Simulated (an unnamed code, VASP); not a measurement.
Two plane-wave programs on NaF

```
Na F
1.0
     0.00000    2.34774    2.34774
     2.34774    0.00000    2.34774
     2.34774    2.34774    0.00000
Na F
1 1
Direct
  0.00000 0.00000 0.00000
  0.50000 0.50000 0.50000
```

Alike in both runs: task relaxation of cell and atoms; functional PBE; dispersion D3(BJ); k mesh 8 × 8 × 8; occupations gaussian, width 0.02 eV; no spin polarisation.

```csv
,VASP,unnamed code
version,VASP 6.6.1,unnamed code
potentials or method,"VASP PAW PBE potentials, release 64 (Na_pv, F)","scalar-relativistic, plane waves, PAW"
plane-wave cutoff (eV),600,420
valence electrons in the cell,14,16
```

VASP gave:

| Item | Value |
| --- | --- |
| gap on the k mesh at the Fermi level, each at its own relaxed structure (eV) | 6.35 |
| relaxed volume (Å³/atom) | 12.34 |
| relaxed length of the cell vector where the two differ most in proportion (Å) | 3.268 |

Which values does the unnamed code return?

gap on the k mesh at the Fermi level, each at its own relaxed structure (eV): 6.33; relaxed volume (Å³/atom): 12.40; relaxed length of the cell vector where the two differ most in proportion (Å): 3.273.

VASP's potentials hold 14 valence electrons a cell and the unnamed code's 16, so a difference there can come from the potentials and not from the codes.

Run times:

- unnamed code: 3.3 s of wall time on 1 thread of an Intel Xeon Platinum 8488C (Sapphire Rapids), started by `dft run input.yaml --threads 1 --pin off --max-ram 2560MiB --backend cpu --events-out ev --progress --plain --runs-dir out`.

Each time is that of a single run on a shared host, so it is rough. The unnamed code's time covers its whole relaxation, of 6 steps. The unnamed code was a development build.
